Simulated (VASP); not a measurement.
# AgBr (Fm-3m) in VASP: further runs, part 2 of 2

VASP 6.6.1.

**4. Relaxation of cell and atoms, r2SCAN (22.46 Å³/atom)**

This run uses another cell than the first one, of 22.46 Å³/atom.

POSCAR

```
AgBr
1.0
    0.0000000000      2.8214939902      2.8214939902
    2.8214939902      0.0000000000      2.8214939902
    2.8214939902      2.8214939902      0.0000000000
Ag Br
1 1
Direct
    0.0000000000      0.0000000000      0.0000000000
    0.5000000000      0.5000000000      0.5000000000
```

INCAR.step1

```
METAGGA = R2SCAN
ISMEAR = 0
SIGMA = 0.03
LWAVE = False
LCHARG = False
NSW = 80
PREC = Accurate
LASPH = True
LREAL = False
ALGO = Normal
EDIFF = 1E-7
NELM = 120
GGA_COMPAT = False
IBRION = 2
ISIF = 3
EDIFFG = -0.002
NELMIN = 4
ENCUT = 650
EFERMI = MIDGAP
LMIXTAU = True
KPAR = 2
POTIM = 0.5
```

INCAR.step4

```
METAGGA = R2SCAN
ISMEAR = 0
SIGMA = 0.03
LWAVE = False
LCHARG = False
PREC = Accurate
LASPH = True
LREAL = False
ALGO = Normal
EDIFF = 1E-7
NELM = 120
GGA_COMPAT = False
ISIF = 2
ENCUT = 650
EFERMI = MIDGAP
LMIXTAU = True
KPAR = 2
```

KPOINTS

```
Automatic mesh
0
Gamma
  9 9 9
  0 0 0
```

Potentials or basis: VASP PAW PBE potentials, release 64 (Ag, Br).

Command:

```console
$ cat potpaw_PBE.64/Ag/POTCAR potpaw_PBE.64/Br/POTCAR > POTCAR
$ cp INCAR.step1 INCAR
$ cp POSCAR.step1 POSCAR
$ mpirun -np 2 vasp_std > vasp.out
$ cp CONTCAR POSCAR
$ mpirun -np 2 vasp_std > vasp.out
$ cp CONTCAR POSCAR
$ mpirun -np 2 vasp_std > vasp.out
$ cp CONTCAR POSCAR
$ cp INCAR.step4 INCAR
$ mpirun -np 2 vasp_std > vasp.out
```

OUTCAR:

```text
METAGGA = R2SCAN
   ISMEAR = 0
   PREC = Accurate
   LASPH = True
   LREAL = False
   EDIFF = 1E-7
   NELM = 120
   ISIF = 2
   ENCUT = 650
   EFERMI = MIDGAP

 ion  position               nearest neighbor table
   1  0.000  0.000  0.000-   2 2.89   2 2.89   2 2.89   2 2.89   2 2.89   2 2.89
   2  0.500  0.500  0.500-   1 2.89   1 2.89   1 2.89   1 2.89   1 2.89   1 2.89

  LATTYP: Found a face centered cubic cell.
 ALAT       =     5.7840002419

  Lattice vectors:

 A1 = (   0.0000000000,   2.8920001209,   2.8920001209)
 A2 = (   2.8920001209,   0.0000000000,   2.8920001209)
 A3 = (   2.8920001209,   2.8920001209,   0.0000000000)

Analysis of symmetry for initial positions (statically):
=====================================================================
 Subroutine PRICEL returns:
 Original cell was already a primitive cell.

 Routine SETGRP: Setting up the symmetry group for a
 face centered cubic supercell.

 Subroutine GETGRP returns: Found 48 space group operations
 (whereof 48 operations were pure point group operations)
 out of a pool of 48 trial point group operations.

The static configuration has the point symmetry O_h .

Analysis of symmetry for dynamics (positions and initial velocities):
=====================================================================
 Subroutine PRICEL returns:
 Original cell was already a primitive cell.

 Routine SETGRP: Setting up the symmetry group for a
 face centered cubic supercell.

 Subroutine GETGRP returns: Found 48 space group operations
 (whereof 48 operations were pure point group operations)
 out of a pool of 48 trial point group operations.

The dynamic configuration has the point symmetry O_h .

 Subroutine INISYM returns: Found 48 space group operations
 (whereof 48 operations are pure point group operations),
 and found     1 'primitive' translations

----------------------------------------------------------------------------------------

                                     Primitive cell

  volume of cell :      48.3754

  direct lattice vectors                    reciprocal lattice vectors
[... 124 lines left out ...]
 non-spin polarized calculation
 Gauss-broadening in eV      SIGMA  =   0.03
  energy-cutoff  :      650.00
  volume of cell :       48.38
 maximum number of plane-waves:      1853
 NGX is ok and might be reduce to    36
   NGX = 17   NGY = 17   NGZ = 17

 number of electron      18.0000002 magnetization

 Free energy of the ion-electron system (eV)
  ---------------------------------------------------
  ext. energy  EPLUGINS =         0.00000000
  ---------------------------------------------------
  free energy    TOTEN  =       -35.51553744 eV

  energy without entropy =      -35.51553744  energy(sigma->0) =      -35.51553744

 E-fermi :   3.6424     XC(G=0): -10.2476

 val. band max:        2.9978389926   @ k =   0.4444   0.0000   0.0000
 cond. band min:       4.2870608266   @ k =   0.0000   0.0000   0.0000
 fundamental gap:      1.2892218339
 Fermi energy:         3.6424499096

 k-point     1 :       0.0000    0.0000    0.0000
  band No.  band energies     occupation
      1     -12.4168      2.00000
      2       0.3579      2.00000
      3       0.3579      2.00000
      4       0.3579      2.00000
      5       0.3654      2.00000
      6       0.3654      2.00000
      7       1.0951      2.00000
      8       1.0951      2.00000
      9       1.0951      2.00000
     10       4.2871      0.00000
     11      13.4630      0.00000
     12      13.4630      0.00000
     13      13.4630      0.00000
[... 354 lines left out ...]
  band No.  band energies     occupation
      1     -11.9727      2.00000
      2      -1.2391      2.00000
      3       0.1136      2.00000
      4       0.1901      2.00000
      5       0.1901      2.00000
      6       0.5092      2.00000
      7       0.7949      2.00000
      8       0.7949      2.00000
      9       0.9557      2.00000
     10       5.3505      0.00000
     11      10.5302      0.00000
     12      12.4359      0.00000
     13      14.6065      0.00000

 [... further k-points ...]

------------------------ aborting loop because EDIFF is reached ----------------------------------------

  FORCE on cell =-STRESS in cart. coord.  units (eV):
  Direction    XX          YY          ZZ          XY          YZ          ZX
  --------------------------------------------------------------------------------------
  -------------------------------------------------------------------------------------
  Total        0.0000136      0.0000136      0.0000136      0.0000000     -0.0000000     -0.0000000
  in kB        0.0004512      0.0004512      0.0004512      0.0000000     -0.0000000     -0.0000000
  external PRESSURE =       0.0004512 kB  Pullay stress =       0.0000000 kB

 VOLUME and BASIS-vectors are now :
 -----------------------------------------------------------------------------
  energy-cutoff  :      650.00
  volume of cell :       48.38
      direct lattice vectors                 reciprocal lattice vectors
     0.000000000  2.892000121  2.892000121    -0.172890726  0.172890726  0.172890726
     2.892000121  0.000000000  2.892000121     0.172890726 -0.172890726  0.172890726
     2.892000121  2.892000121  0.000000000     0.172890726  0.172890726 -0.172890726

 POSITION                                       TOTAL-FORCE (eV/Angst)
 -----------------------------------------------------------------------------------
      0.00000      0.00000      0.00000         0.000000      0.000000      0.000000
      2.89200      2.89200      2.89200         0.000000      0.000000     -0.000000
 -----------------------------------------------------------------------------------
    total drift:                                0.000000      0.000000      0.000000

  FREE ENERGIE OF THE ION-ELECTRON SYSTEM (eV)
  ---------------------------------------------------
  free  energy   TOTEN  =       -35.5155374367 eV

  energy  without entropy=      -35.5155374367  energy(sigma->0) =      -35.51553744
```

OUTCAR.step1:

```text
METAGGA = R2SCAN
   ISMEAR = 0
   NSW = 80
   PREC = Accurate
   LASPH = True
   LREAL = False
   EDIFF = 1E-7
   NELM = 120
   IBRION = 2
[... 754 lines left out ...]
  -------------------------------------------------------------------------------------
  Total       -0.0002075     -0.0002075     -0.0002075     -0.0000000      0.0000000      0.0000000
  in kB       -0.0068744     -0.0068744     -0.0068744     -0.0000000      0.0000000      0.0000000
  external PRESSURE =      -0.0068744 kB  Pullay stress =       0.0000000 kB
[... 17 lines left out ...]
  FREE ENERGIE OF THE ION-ELECTRON SYSTEM (eV)
  ---------------------------------------------------
  free  energy   TOTEN  =       -35.5146390430 eV

  energy  without entropy=      -35.5146390430  energy(sigma->0) =      -35.51463904

 reached required accuracy - stopping structural energy minimisation
```

OUTCAR.step2:

```text
METAGGA = R2SCAN
   ISMEAR = 0
   NSW = 80
   PREC = Accurate
   LASPH = True
   LREAL = False
   EDIFF = 1E-7
   NELM = 120
[... 663 lines left out ...]
      2.89200      2.89200      0.00000         0.000000      0.000000      0.000000
      2.89200      2.89200      2.89200        -0.000000     -0.000000     -0.000000
 -----------------------------------------------------------------------------------
    total drift:                                0.000000      0.000000      0.000000

  FREE ENERGIE OF THE ION-ELECTRON SYSTEM (eV)
  ---------------------------------------------------
  free  energy   TOTEN  =       -35.5155374319 eV

  energy  without entropy=      -35.5155374319  energy(sigma->0) =      -35.51553743

 reached required accuracy - stopping structural energy minimisation
```

Wall time 4.2 min (2 MPI ranks of Intel Xeon 6975P-C (Granite Rapids), shared host); peak memory 0.23 GiB.

What came out:

* Free energy: -35.5155 eV
* Relaxed volume: 24.19 Å³/atom
* Relaxed cell: a = 4.090 Å, b = 4.090 Å, c = 4.090 Å, α = 60.00°, β = 60.00°, γ = 60.00°
* Space group after relaxing (to 0.1 Å): Fm-3m (No. 225)
* Energy gained by relaxing: 20.8 meV/atom
* Ionic steps: 8
* Pressure after relaxing: 0.0 GPa
* Band gap on the k mesh: 1.29 eV (least direct gap 3.19 eV)

Step by step:
```
step  energy change (eV)  largest force (eV/Å)  pressure (GPa)  volume (Å³)
   1              0.0000                0.0000            4.11        44.92
   2             -0.0402                0.0000           -0.40        48.78
   3             -0.0407                0.0000            0.02        48.34
   4             -0.0407                0.0000           -0.05        48.41
   5             -0.0407                0.0000            0.00        48.36
   6             -0.0416                0.0000            0.02        48.36
   7             -0.0416                0.0000            0.00        48.38
   8             -0.0416                0.0000            0.00        48.38
```

Final structure:
```cif
data_structure
_symmetry_space_group_name_H-M 'P 1'
_symmetry_Int_Tables_number 1
_cell_length_a 4.0899
_cell_length_b 4.0899
_cell_length_c 4.0899
_cell_angle_alpha 60.000
_cell_angle_beta 60.000
_cell_angle_gamma 60.000
_cell_volume 48.38
loop_
_atom_site_label
_atom_site_type_symbol
_atom_site_fract_x
_atom_site_fract_y
_atom_site_fract_z
_atom_site_occupancy
Ag1 Ag 0.00000 0.00000 0.00000 1
Br1 Br 0.50000 0.50000 0.50000 1
```

Levels at points of the mesh, in eV from the valence-band top:
```tsv
k point	band 6	band 7	band 8	band 9	band 10	band 11	band 12	band 13
(0.00, 0.00, 0.00)	-2.63	-1.90	-1.90	-1.90	1.29	10.47	10.47	10.47
```

Caveat: the PAW data sets were made with another functional, which shifts forces and pressure a little; an odd mesh through Γ misses points on the zone boundary, where band edges can lie. Zero-point motion and thermal expansion aren't in these numbers.

**5. Overview**

```csv
task,level,cell,k mesh,cutoff (eV),smearing,share of exact exchange,grid for exact exchange (PRECFOCK),screening parameter,dipole correction,tolerance level,gap on the mesh (eV),pressure (GPa)
single point,HSE06,"a = 4.059 Å, angles 60.0°, 2 atoms",4 × 4 × 4,450,gaussian 0.02 eV,0.25,Fast,0.2 1/Å,-,-,2.03,2.2
single point,PBEsol-based global hybrid with 25 % exact exchange,"a = 4.059 Å, angles 60.0°, 2 atoms",4 × 4 × 4,400,fermi-dirac 0.05 eV,0.25,Normal,-,no,-,2.58,-1.1
relaxation of cell and atoms,r2SCAN,"relaxed from a = 3.990 Å, angles 60.0°, 2 atoms",9 × 9 × 9,650,gaussian 0.03 eV,-,-,-,-,standard,1.29,0.0
```

Alike in all rows: potentials or basis VASP PAW PBE potentials, release 64 (Ag, Br); no spin polarisation.

Caveats: some runs use coarse meshes; the PAW data sets were made with another functional, which shifts forces and pressure a little; an odd mesh through Γ misses points on the zone boundary, where band edges can lie (at least some runs).

Absolute energies hang on the potentials; compare differences alone.
